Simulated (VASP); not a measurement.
Input of a VASP 6.6.1 run:

Contents of INCAR:

```
PREC = Accurate
ENCUT = 520
EDIFF = 1E-6
ISMEAR = 0
SIGMA = 0.05
LREAL = False
LASPH = True
NELM = 200
ALGO = Normal
ISIF = 2
LWAVE = False
LCHARG = True
ISPIN = 2
MAGMOM = 0 0 0 1
LORBIT = 11
LMAXMIX = 4
LDIPOL = True
IDIPOL = 3
DIPOL = 0.5 0.5 0.297
GGA = PE
IVDW = 12
LELF = True
LVHAR = True
LVACPOTAV = True
NBANDS = 24
GGA_COMPAT = False
NELMDL = -8
```

Contents of KPOINTS:

```
Automatic mesh
0
Gamma
  9 9 1
```

POSCAR

```
HfHO2
1.0
    3.2429183338      0.0000000000      0.0000000000
   -1.6214591669      2.8084496594      0.0000000000
    0.0000000000      0.0000000000     18.9470812416
Hf O H
1 2 1
Direct
    0.0000000000      0.0000000000      0.2624964002
    0.3333333333      0.6666666667      0.3138784896
    0.6666666667      0.3333333333      0.2111143109
    0.7777777778      0.2222222222      0.4009631428
```

Potentials or basis: VASP PAW PBE potentials, release 64 (Hf_pv, O, H).

Command:

```console
$ cat potpaw_PBE.64/Hf_pv/POTCAR potpaw_PBE.64/O/POTCAR potpaw_PBE.64/H/POTCAR > POTCAR
$ mpirun -np 1 vasp_std > vasp.out
```

Estimate the site moments.

Hf +0.01; O +0.06, +0.01; H +0.38 μB.

Predict the band gap on the k mesh.

2.57 eV (least direct gap 3.20 eV).

Predict the dispersion energy per atom.

-0.103 eV.

What does it give for the net moment?

1.00 μB per cell.

Forces in eV/Å, atoms in the order of the input:
```
Hf  -0.009  0.005  0.069
O    0.020 -0.012 -0.555
O   -0.009  0.005  0.205
H   -0.003  0.002  0.280
```

Caveat: spin-orbit coupling is left out, which moves the levels of the heavy elements.

The PBE+D3(BJ) single point behind this (4 atoms in its input) took 9.7 min of wall time on one MPI rank of virtual AMD Turin. The host was shared with other jobs.
